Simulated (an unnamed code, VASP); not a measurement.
**AlN: VASP beside the unnamed code**

The input INCAR:

```
SYSTEM = AlN
PREC = Accurate
ENCUT = 520
EDIFF = 1E-6
ISMEAR = 0
SIGMA = 0.05
LREAL = .False.
LASPH = .True.
NELM = 100
ALGO = Normal
ISIF = 2
LWAVE = .False.
LCHARG = .False.
NBANDS = 16
```

The input KPOINTS:

```
Automatic mesh
0
Gamma
  9 9 6
  0 0 0
```

POSCAR

```
AlN
1.0
    3.2211525400      0.0000000000      0.0000000000
   -1.6105762700      2.7895999291      0.0000000000
    0.0000000000      0.0000000000      4.0322059422
Al N
2 2
Direct
    0.3333333333      0.6666666667      0.7609379390
    0.6666666667      0.3333333333      0.2609379390
    0.3333333333      0.6666666667      0.2289303619
    0.6666666667      0.3333333333      0.7289303619
```

Input for the unnamed code:

```yaml
crystal:
  lattice:
    - [3.22115254, 0.0, 0.0]
    - [-1.61057627, 2.7895999291, 0.0]
    - [0.0, 0.0, 4.0322059422]
  atoms:
    - { symbol: Al, position: [0.3333333333, 0.6666666667, 0.760937939] }
    - { symbol: Al, position: [0.6666666667, 0.3333333333, 0.260937939] }
    - { symbol: "N", position: [0.3333333333, 0.6666666667, 0.2289303619] }
    - { symbol: "N", position: [0.6666666667, 0.3333333333, 0.7289303619] }
basis:
  ecutwfc: 520.0
kpoints:
  mp_grid: { grid: [9, 9, 6] }
hamiltonian:
  xc: lda
  pseudopotentials: { kind: paw, paw: { folder: soft_1 } }
scf:
  occupations: { method: gaussian, width: 0.05 }
output:
  forces: true
  stress: true
  eigenvalues: true
```

Change from the starting cell: mode 4 frozen in at -0.086 Å, equal normal strain along x, y and z -0.0167.

Alike in both runs: task single point; functional LDA; k mesh 9 × 9 × 6; occupations gaussian, width 0.05 eV; no spin polarisation.

|  | VASP | unnamed code |
| --- | --- | --- |
| version | VASP 6.6.1 | unnamed code |
| potentials or method | VASP PAW LDA potentials, release 64 (Al, N), cutoff 520 eV | scalar-relativistic, plane waves, PAW |
| valence electrons in the cell | 16 | 16 |

VASP gave:

```
gap on the k mesh at the Fermi level (eV)                     : 4.07
least direct gap on the mesh (eV)                             : 4.07
pressure (GPa)                                                : 15.5
traceless stress, the component that is largest in VASP (GPa) : 5.75
rms of the force components (eV/Å)                            : 0.411
```

Problem. What did the unnamed code give for the same quantities?

Solution. gap on the k mesh at the Fermi level (eV): 4.06; least direct gap on the mesh (eV): 4.06; pressure (GPa): 14.7; traceless stress, the component that is largest in VASP (GPa): 5.78; rms of the force components (eV/Å): 0.396.

LDA's correlation is that of Perdew and Zunger in VASP and of Perdew and Wang (1992) in the unnamed code. Atom by atom the forces differ by 0.015 eV/Å (rms over components).

Run times:

|  | VASP | unnamed code |
| --- | --- | --- |
| wall time | not given | 0.95 s |
| run on | 1 core | 1 thread |
| processor | Intel Xeon 6975P-C (Granite Rapids) | AMD EPYC 9R45 (Zen 5) |
| launch command | `mpirun -np 1 vasp_std > vasp.out` | `dft run input.yaml --threads 1 --pin off --max-ram 2048MiB --backend cpu --events-out ev --progress --plain --runs-dir out` |

Each time is that of a single run on a shared host, so it is rough. A run may also have computed things that aren't shown. The unnamed code was a development build.
